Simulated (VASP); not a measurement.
# Zn16CO15 (a cell with a defect) in VASP: relaxation of the atoms with PBE

Aim: the relaxation of the atoms of Zn16CO15 (a cell with a defect) with PBE.

Program: VASP 6.6.1. These are calculated values, not measurements. Logs are shortened: lines on timing, memory, paths and dates and some standing lists are left out, and cuts for length are marked.

### 1 The cell of the first run

The cell holds a defect, 32 atoms: a = 6.560 Å, b = 6.560 Å, c = 10.588 Å, α = 90.00°, β = 90.00°, γ = 120.00°.

### 2 Relaxation of the atoms, PBE

The input, INCAR:

```
SYSTEM = Zn16CO15
PREC = Accurate ; ENCUT = 520
EDIFF = 1E-7 ; ISMEAR = -1
SIGMA = 0.01 ; LREAL = Auto
LASPH = .TRUE. ; NELM = 120
ALGO = Normal ; ISIF = 2
LWAVE = .FALSE. ; LCHARG = .FALSE.
GGA = PE ; IBRION = 2
NSW = 100 ; EDIFFG = -0.03
GGA_COMPAT = .FALSE. ; NELMIN = 4
```

The input, KPOINTS:

```
Automatic mesh
0
Gamma
  1 1 1
  0.25 0.25 0.25
```

The input, POSCAR:

```
Zn16CO15
1.0
    6.5598299800      0.0000000000      0.0000000000
   -3.2799149900      5.6809794100      0.0000000000
    0.0000000000      0.0000000000     10.5880969600
Zn O C
16 15 1
Direct
    0.3333333300      0.1666666700      0.2503066000
    0.1666666700      0.3333333300      0.0003066000
    0.3333333300      0.1666666700      0.7503066000
    0.1666666700      0.3333333300      0.5003066000
    0.3333333300      0.6666666700      0.2503066000
    0.1666666700      0.8333333300      0.0003066000
    0.3333333300      0.6666666700      0.7503066000
    0.1666666700      0.8333333300      0.5003066000
    0.8333333300      0.1666666700      0.2503066000
    0.6666666700      0.3333333300      0.0003066000
    0.8333333300      0.1666666700      0.7503066000
    0.6666666700      0.3333333300      0.5003066000
    0.8333333300      0.6666666700      0.2503066000
    0.6666666700      0.8333333300      0.0003066000
    0.8333333300      0.6666666700      0.7503066000
    0.6666666700      0.8333333300      0.5003066000
    0.3333333300      0.1666666700      0.4398484000
    0.1666666700      0.3333333300      0.1898484000
    0.3333333300      0.1666666700      0.9398484000
    0.1666666700      0.3333333300      0.6898484000
    0.1666666700      0.8333333300      0.1898484000
    0.3333333300      0.6666666700      0.9398484000
    0.1666666700      0.8333333300      0.6898484000
    0.8333333300      0.1666666700      0.4398484000
    0.6666666700      0.3333333300      0.1898484000
    0.8333333300      0.1666666700      0.9398484000
    0.6666666700      0.3333333300      0.6898484000
    0.8333333300      0.6666666700      0.4398484000
    0.6666666700      0.8333333300      0.1898484000
    0.8333333300      0.6666666700      0.9398484000
    0.6666666700      0.8333333300      0.6898484000
    0.3333333300      0.6666666700      0.4398484000
```

Potentials or basis: VASP PAW PBE potentials, release 64 (Zn, O, C).

Run with:

```bash
> cat potpaw_PBE.64/Zn/POTCAR potpaw_PBE.64/O/POTCAR potpaw_PBE.64/C/POTCAR > POTCAR
> mpirun -np 1 vasp_std > vasp.out
```

OUTCAR:

```text
SYSTEM = Zn16CO15
   PREC = Accurate
   ENCUT = 520
   EDIFF = 1E-7
   ISMEAR = -1
   LREAL = Auto
   LASPH = .TRUE.
   NELM = 120
   ISIF = 2
   GGA = PE
   IBRION = 2
   NSW = 100
   EDIFFG = -0.03
   NELMIN = 4

 ion  position               nearest neighbor table
   1  0.333  0.167  0.250-  18 2.00  25 2.00  21 2.00  17 2.01
   2  0.167  0.333  0.000-  19 2.00  26 2.00  22 2.00  18 2.01
   3  0.333  0.167  0.750-  20 2.00  27 2.00  23 2.00  19 2.01
   4  0.167  0.333  0.500-  17 2.00  24 2.00  32 2.00  20 2.01
   5  0.333  0.667  0.250-  21 2.00  29 2.00  18 2.00  32 2.01
   6  0.167  0.833  0.000-  22 2.00  30 2.00  19 2.00  21 2.01
[... 24 lines left out ...]
  31  0.667  0.833  0.690-  15 2.00   7 2.00  11 2.00  16 2.01
  32  0.333  0.667  0.440-   8 2.00  16 2.00   4 2.00   5 2.01

  LATTYP: Found a hexagonal cell.
 ALAT       =     6.5598299800
 C/A-ratio  =     1.6140810040

  Lattice vectors:

 A1 = (   6.5598299800,   0.0000000000,   0.0000000000)
 A2 = (  -3.2799149900,   5.6809794100,   0.0000000000)
 A3 = (   0.0000000000,   0.0000000000,  10.5880969600)

Analysis of symmetry for initial positions (statically):
=====================================================================
 Subroutine PRICEL returns:
 Original cell was already a primitive cell.

 Routine SETGRP: Setting up the symmetry group for a
 hexagonal supercell.

 Subroutine GETGRP returns: Found  6 space group operations
 (whereof  6 operations were pure point group operations)
 out of a pool of 24 trial point group operations.

The static configuration has the point symmetry C_3v.

Analysis of symmetry for dynamics (positions and initial velocities):
=====================================================================
 Subroutine PRICEL returns:
 Original cell was already a primitive cell.

 Routine SETGRP: Setting up the symmetry group for a
 hexagonal supercell.

 Subroutine GETGRP returns: Found  6 space group operations
 (whereof  6 operations were pure point group operations)
 out of a pool of 24 trial point group operations.

The dynamic configuration has the point symmetry C_3v.

 Subroutine INISYM returns: Found  6 space group operations
 (whereof  6 operations are pure point group operations),
 and found     1 'primitive' translations

----------------------------------------------------------------------------------------

                                     Primitive cell

  volume of cell :     394.5788

  direct lattice vectors                    reciprocal lattice vectors
     6.559829980  0.000000000  0.000000000     0.152442975  0.088012993  0.000000000
    -3.279914990  5.680979410  0.000000000     0.000000000  0.176025986  0.000000000
     0.000000000  0.000000000 10.588096960     0.000000000  0.000000000  0.094445678

  length of vectors
     6.559829980  6.559829982 10.588096960     0.176025986  0.176025986  0.094445678

  position of ions in fractional coordinates (direct lattice)
     0.333333330  0.166666670  0.250306600
     0.166666670  0.333333330  0.000306600
     0.333333330  0.166666670  0.750306600
     0.166666670  0.333333330  0.500306600
     0.333333330  0.666666670  0.250306600
     0.166666670  0.833333330  0.000306600
[... 24 lines left out ...]
     0.666666670  0.833333330  0.689848400
     0.333333330  0.666666670  0.439848400

  ion indices of the primitive-cell ions
   primitive index   ion index
                 1           1
                 2           2
                 3           3
                 4           4
                 5           5
                 6           6
[... 24 lines left out ...]
                31          31
                32          32

----------------------------------------------------------------------------------------

 KPOINTS: Automatic mesh

Automatic generation of k-mesh.
 Grid dimensions read from file:
 generate k-points for:    1    1    1

 Generating k-lattice:

  Cartesian coordinates                     Fractional coordinates (reciprocal lattice)
     0.152442975  0.088012993  0.000000000     1.000000000  0.000000000  0.000000000
     0.000000000  0.176025986  0.000000000     0.000000000  1.000000000  0.000000000
     0.000000000  0.000000000  0.094445678     0.000000000  0.000000000  1.000000000

  Length of vectors
     0.176025986  0.176025986  0.094445678

  Shift w.r.t. Gamma in fractional coordinates (k-lattice)
     0.250000000  0.250000000  0.250000000

 Subroutine IBZKPT returns following result:
 ===========================================

 Found      1 irreducible k-points:

 Following reciprocal coordinates:
            Coordinates               Weight
  0.250000  0.250000  0.250000     12.000000
   k-points           NKPTS =      1   k-points in BZ     NKDIM =      1   number of bands    NBANDS=    171
   number of dos      NEDOS =    301   number of ions     NIONS =     32
   total plane-waves  NPLWV = 200000
   dimension x,y,z NGX =    50 NGY =   50 NGZ =   80
   dimension x,y,z NGXF=   100 NGYF=  100 NGZF=  160
   ions per type =              16  15   1
   NGX,Y,Z   is equivalent  to a cutoff of  12.67, 12.67, 12.56 a.u.
   NGXF,Y,Z  is equivalent  to a cutoff of  25.34, 25.34, 25.12 a.u.
 SYSTEM =  Zn16CO15
   PREC   = accura    normal or accurate (medium, high low for compatibility)
   ISTART =      0    job   : 0-new  1-cont  2-samecut
   ICHARG =      2    charge: 1-file 2-atom 10-const
   ISPIN  =      1    spin polarized calculation?
   LNONCOLLINEAR =      F non collinear calculations
   LSORBIT =      F    spin-orbit coupling
   LASPH  =      T    aspherical Exc in radial PAW
   ENCUT  =  520.0 eV  38.22 Ry    6.18 a.u.  12.20 12.20 19.69*2*pi/ulx,y,z
   NELM   =    120;   NELMIN=  4; NELMDL= -5     # of ELM steps
   EDIFF  = 0.1E-06   stopping-criterion for ELM
   LREAL  =      T    real-space projection
   EDIFFG = -.3E-01   stopping-criterion for IOM
   NSW    =    100    number of steps for IOM
   IBRION =      2    ionic relax: 0-MD 1-quasi-New 2-CG
   NFREE  =      1    steps in history (QN), initial steepest desc. (CG)
   ISIF   =      2    stress and relaxation
   ISYM   =      2    0-nonsym 1-usesym 2-fastsym
   POTIM  = 0.5000    time-step for ionic-motion
   TEBEG  =    0.0;   TEEND  =   0.0 temperature during run
   PSTRESS=    0.0 pullay stress
   NELECT =     286.0000    total number of electrons
   NUPDOWN=      -1.0000    fix difference up-down
   EMIN   =  10.00;   EMAX   =-10.00  energy-range for DOS
   EFERMI =   0.00;   METHOD = LEGACY
   ISMEAR =    -1;   SIGMA  =   0.01  broadening in eV -4-tet -1-fermi 0-gaus
   EFERMI_NEDOS =   21; number of points for ismear=-14 and -15
   IALGO  =     38    algorithm
   IMIX   =      4    mixing-type and parameters
     AMIX     =   0.40;   BMIX     =  1.00
     AMIX_MAG =   1.60;   BMIX_MAG =  1.00
  volume/ion in A,a.u.               =      12.33        83.21
  Fermi-wavevector in a.u.,A,eV,Ry     =   1.470570  2.778974 29.423621  2.162575
  Thomas-Fermi vector in A             =   2.585811
   LORBIT       =      0    0 simple, 1 ext, 2 COOP (PROOUT), +10 PAW based schemes
   GGA     = PE    functional components
   LHFCALC =     F    Hartree Fock is set to
   AEXX    =    0.0000 exact exchange contribution
   IVDW    =     0    specifies the selected vdW correction
   LEPSILON=     F    determine dielectric tensor
   LRPA    =     F    only Hartree local field effects (RPA)
 conjugate gradient relaxation of ions
 non-spin polarized calculation
  energy-cutoff  :      520.00
  volume of cell :      394.58
 maximum number of plane-waves:     10629
 NGX is ok and might be reduce to    48
   NGX = 25   NGY = 25   NGZ = 39

--------------------------------------- Ionic step        1  -------------------------------------------

 number of electron     286.0000242 magnetization

 Free energy of the ion-electron system (eV)
  ---------------------------------------------------
  ext. energy  EPLUGINS =         0.00000000
  ---------------------------------------------------
  free energy    TOTEN  =      -141.19431365 eV

  energy without entropy =     -141.16929042  energy(sigma->0) =     -141.18180203

------------------------ aborting loop because EDIFF is reached ----------------------------------------

  FORCE on cell =-STRESS in cart. coord.  units (eV):
  Direction    XX          YY          ZZ          XY          YZ          ZX
  --------------------------------------------------------------------------------------
  -------------------------------------------------------------------------------------
  Total        1.0664882      1.0664882      5.4726967      0.0000000     -0.0000000      0.0000000
  in kB        4.3304491      4.3304491     22.2217499      0.0000000     -0.0000000      0.0000000
  external PRESSURE =      10.2942161 kB  Pullay stress =       0.0000000 kB

 VOLUME and BASIS-vectors are now :
 -----------------------------------------------------------------------------
  energy-cutoff  :      520.00
  volume of cell :      394.58
      direct lattice vectors                 reciprocal lattice vectors
     6.559829980  0.000000000  0.000000000     0.152442975  0.088012993  0.000000000
    -3.279914990  5.680979410  0.000000000     0.000000000  0.176025986  0.000000000
     0.000000000  0.000000000 10.588096960     0.000000000  0.000000000  0.094445678
[... 495 lines left out ...]
      1.65583      4.74331      7.32866         0.005405      0.003121     -0.007155
     -0.00000      3.78732      4.65276        -0.000000      0.000000     -0.005601
 -----------------------------------------------------------------------------------
    total drift:                               -0.000028      0.000019     -0.015390

  FREE ENERGIE OF THE ION-ELECTRON SYSTEM (eV)
  ---------------------------------------------------
  free  energy   TOTEN  =      -141.2306730521 eV

  energy  without entropy=     -141.2068234400  energy(sigma->0) =     -141.21874825

--------------------------------------- Ionic step        9  -------------------------------------------

 number of electron     286.0000129 magnetization

 Free energy of the ion-electron system (eV)
  ---------------------------------------------------
  ext. energy  EPLUGINS =         0.00000000
  ---------------------------------------------------
  free energy    TOTEN  =      -141.23078425 eV

  energy without entropy =     -141.20709015  energy(sigma->0) =     -141.21893720

 E-fermi :   1.3728     XC(G=0): -10.7613

 val. band max:        1.3633203838   @ k =   0.2500   0.2500   0.2500
 cond. band min:       1.3822726569   @ k =   0.2500   0.2500   0.2500
 fundamental gap:      0.0189522731
 Fermi energy:         1.3727965204

 k-point     1 :       0.2500    0.2500    0.2500
  band No.  band energies     occupation
      1     -16.7239      2.00000
      2     -16.5774      2.00000
      3     -16.5316      2.00000
      4     -16.4945      2.00000
      5     -16.4154      2.00000
      6     -16.3995      2.00000
[... 147 lines left out ...]
    154       7.3945      0.00000
    155       7.7845      0.00000
 [bands above 155 left out]

------------------------ aborting loop because EDIFF is reached ----------------------------------------

  FORCE on cell =-STRESS in cart. coord.  units (eV):
  Direction    XX          YY          ZZ          XY          YZ          ZX
  --------------------------------------------------------------------------------------
  -------------------------------------------------------------------------------------
  Total        1.1274250      1.1274250      4.9470627      0.0000000      0.0000000      0.0000000
  in kB        4.5778815      4.5778815     20.0874258      0.0000000      0.0000000      0.0000000
  external PRESSURE =       9.7477296 kB  Pullay stress =       0.0000000 kB

 VOLUME and BASIS-vectors are now :
 -----------------------------------------------------------------------------
  energy-cutoff  :      520.00
  volume of cell :      394.58
      direct lattice vectors                 reciprocal lattice vectors
     6.559829980  0.000000000  0.000000000     0.152442975  0.088012993  0.000000000
    -3.279914990  5.680979410  0.000000000     0.000000000  0.176025986  0.000000000
     0.000000000  0.000000000 10.588096960     0.000000000  0.000000000  0.094445678
[... 33 lines left out ...]
      1.65647      4.74368      7.32949        -0.000325     -0.000188     -0.013409
     -0.00000      3.78732      4.65222        -0.000000      0.000000     -0.006181
 -----------------------------------------------------------------------------------
    total drift:                               -0.000028      0.000019     -0.020449

  FREE ENERGIE OF THE ION-ELECTRON SYSTEM (eV)
  ---------------------------------------------------
  free  energy   TOTEN  =      -141.2307842491 eV

  energy  without entropy=     -141.2070901462  energy(sigma->0) =     -141.21893720

 reached required accuracy - stopping structural energy minimisation
```

Wall time 45 min (1 thread of AMD EPYC 7R13, shared host); peak memory 0.56 GiB.

Results:

```
Free energy                  : -141.2308 eV
Energy gained by relaxing    : 1.1 meV/atom
Ionic steps                  : 9
Pressure after relaxing      : 1.0 GPa
Largest force after relaxing : 0.025 eV/Å
```

Forces on the atoms (eV/Å):
```
Zn  -0.003 -0.002 -0.009
Zn   0.000 -0.002  0.005
Zn   0.017  0.010  0.001
Zn   0.000 -0.010 -0.012
Zn   0.000  0.000  0.010
Zn  -0.002  0.001  0.005
Zn   0.000  0.000  0.000
Zn  -0.008  0.005 -0.012
Zn   0.003 -0.002 -0.009
Zn   0.000  0.000  0.025
Zn  -0.017  0.010  0.001
Zn   0.000  0.000 -0.012
Zn   0.000  0.004 -0.009
Zn   0.002  0.001  0.005
Zn   0.000 -0.019  0.001
Zn   0.008  0.005 -0.012
O   -0.016 -0.009 -0.002
O    0.000  0.008 -0.003
O    0.015  0.009  0.015
O    0.000  0.000 -0.013
O    0.007 -0.004 -0.003
O    0.000  0.000  0.021
O    0.000  0.000 -0.013
O    0.016 -0.009 -0.002
O    0.000  0.000  0.012
O   -0.015  0.009  0.015
O    0.000  0.000  0.006
O    0.000  0.019 -0.002
O   -0.007 -0.004 -0.003
O    0.000 -0.018  0.015
O    0.000  0.000 -0.013
C    0.000  0.000 -0.006
```

The path:
```tsv
step	energy change (eV)	largest force (eV/Å)	pressure (GPa)
1	0.0000	0.2919	1.03
2	-0.0241	0.0936	1.01
3	-0.0258	0.1115	1.00
4	-0.0299	0.0610	0.99
5	-0.0311	0.0859	0.99
6	-0.0338	0.0710	0.99
7	-0.0353	0.0674	0.98
8	-0.0364	0.0342	0.98
9	-0.0365	0.0254	0.97
```

Final structure:
```xyz
32
Lattice="6.5598 0.0000 0.0000 -3.2799 5.6810 0.0000 0.0000 0.0000 10.5881" Properties=species:S:1:pos:R:3 pbc="T T T"
Zn    1.6319    0.9422    2.6512
Zn    0.0000    1.8973   10.5677
Zn    1.6503    0.9528    7.9488
Zn    0.0000    1.9119    5.3117
Zn    0.0000    3.7873    2.6653
Zn   -1.6368    4.7323   10.5677
Zn    0.0000    3.7873    7.9147
Zn   -1.6242    4.7250    5.3117
Zn    4.9279    0.9422    2.6512
Zn    3.2799    1.8937    0.0177
Zn    4.9095    0.9528    7.9488
Zn    3.2799    1.8937    5.2760
Zn    3.2799    3.7966    2.6512
Zn    1.6368    4.7323   10.5677
Zn    3.2799    3.7754    7.9488
Zn    1.6242    4.7250    5.3117
O     1.6276    0.9397    4.6695
O     0.0000    1.8897    1.9837
O     1.6452    0.9498    9.9548
O     0.0000    1.8746    7.3295
O    -1.6433    4.7361    1.9837
O     0.0000    3.7873    9.9307
O    -1.6565    4.7437    7.3295
O     4.9322    0.9397    4.6695
O     3.2799    1.8937    2.0300
O     4.9147    0.9498    9.9548
O     3.2799    1.8937    7.2981
O     3.2799    3.8016    4.6695
O     1.6433    4.7361    1.9837
O     3.2799    3.7813    9.9548
O     1.6565    4.7437    7.3295
C     0.0000    3.7873    4.6522
```

Levels at points of the mesh, in eV from the Fermi level:
| k point | band 141 | band 142 | band 143 | band 144 | band 145 | band 146 |
| --- | --- | --- | --- | --- | --- | --- |
| (0.25, 0.25, 0.25) | -1.00 | -0.44 | -0.01 | 0.01 | 2.67 | 3.57 |

Caveat: the k points lie up to 1.11 Å⁻¹ apart, too coarse for converged energies, forces and pressures.
